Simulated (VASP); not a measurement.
Wanted: the native input for a VASP 6.6.1 run.

```yaml
Task: single point
Functional: r2SCAN
Dispersion: rVV10
Potentials_or_basis: VASP PAW PBE potentials, release 64 (Cd, Se)
Cutoff: 440 eV
k_mesh: 6 × 6 × 1
Occupations: gaussian, width 0.03 eV
Spin: no spin polarisation
Dipole_correction: no
Further_INCAR_settings: ALGO = Normal; EDIFF = 1e-06; NBANDS = 96
```

System: CdSe.

```xyz
18
Lattice="4.3144 0.0000 0.0000 -2.1572 3.7364 0.0000 0.0000 0.0000 31.7046" Properties=species:S:1:pos:R:3 pbc="T T T"
Cd    0.0000    0.0000    0.0000
Cd    0.0000    2.4909    3.5227
Cd    2.1572    1.2455    7.0455
Cd    0.0000    0.0000   10.5682
Cd    0.0000    2.4909   14.0909
Cd    2.1572    1.2455   17.6137
Cd    0.0000    0.0000   21.1364
Cd    0.0000    2.4909   24.6591
Cd    2.1572    1.2455   28.1819
Se    0.0000    0.0000    2.6420
Se    0.0000    2.4909    6.1648
Se    2.1572    1.2455    9.6875
Se    0.0000    0.0000   13.2102
Se    0.0000    2.4909   16.7330
Se    2.1572    1.2455   20.2557
Se    0.0000    0.0000   23.7784
Se    0.0000    2.4909   27.3012
Se    2.1572    1.2455   30.8239
```

One way to write it, as run:

POSCAR

```
CdSe
1.0
    4.3144474763      0.0000000000      0.0000000000
   -2.1572237381      3.7364211299      0.0000000000
    0.0000000000      0.0000000000     31.7045854831
Cd Se
9 9
Direct
    0.0000000000      0.0000000000      0.0000000000
    0.3333330000      0.6666670000      0.1111111181
    0.6666670000      0.3333330000      0.2222222047
    0.0000000000      0.0000000000      0.3333333228
    0.3333330000      0.6666670000      0.4444444409
    0.6666670000      0.3333330000      0.5555555275
    0.0000000000      0.0000000000      0.6666666456
    0.3333330000      0.6666670000      0.7777777322
    0.6666670000      0.3333330000      0.8888888503
    0.0000000000      0.0000000000      0.0833333149
    0.3333330000      0.6666670000      0.1944444331
    0.6666670000      0.3333330000      0.3055555512
    0.0000000000      0.0000000000      0.4166666377
    0.3333330000      0.6666670000      0.5277777559
    0.6666670000      0.3333330000      0.6388888740
    0.0000000000      0.0000000000      0.7499999606
    0.3333330000      0.6666670000      0.8611110787
    0.6666670000      0.3333330000      0.9722221968
```

INCAR.step1

```
PREC = Accurate ; ENCUT = 440
ISMEAR = 0 ; SIGMA = 0.03
LREAL = F ; LASPH = T
NELM = 120 ; NBANDS = 96
GGA = PE ; ALGO = Normal
EDIFF = 1E-5 ; LWAVE = T
LCHARG = F ; GGA_COMPAT = F
```

INCAR.step2

```
PREC = Accurate ; ENCUT = 440
EDIFF = 1E-6 ; ISMEAR = 0
SIGMA = 0.03 ; LREAL = F
LASPH = T ; NELM = 120
ALGO = Normal ; ISIF = 2
LWAVE = F ; LCHARG = F
METAGGA = R2SCAN ; LMIXTAU = T
LUSE_VDW = T ; IVDW_NL = 2
BPARAM = 11.95 ; CPARAM = 0.0093
NBANDS = 96 ; ISTART = 1
GGA_COMPAT = F
```

KPOINTS

```
Automatic mesh
0
Gamma
  6 6 1
```

Potentials or basis: VASP PAW PBE potentials, release 64 (Cd, Se).

Run with:

```sh
$ cat potpaw_PBE.64/Cd/POTCAR potpaw_PBE.64/Se/POTCAR > POTCAR
$ cp INCAR.step1 INCAR
$ mpirun -np 1 vasp_std > vasp.out
$ cp INCAR.step2 INCAR
$ mpirun -np 1 vasp_std > vasp.out
```

Results of the run:

```json
{"Pressure": "0.2 GPa", "Band gap on the k mesh": "1.01 eV"}
```

Caveat: the PAW data sets were made with another functional, which shifts forces and pressure a little.

Run time: 18 min on 1 thread of Intel(R) Xeon(R) 6975P-C (Granite Rapids), on a shared host, peak memory 1.3 GiB.
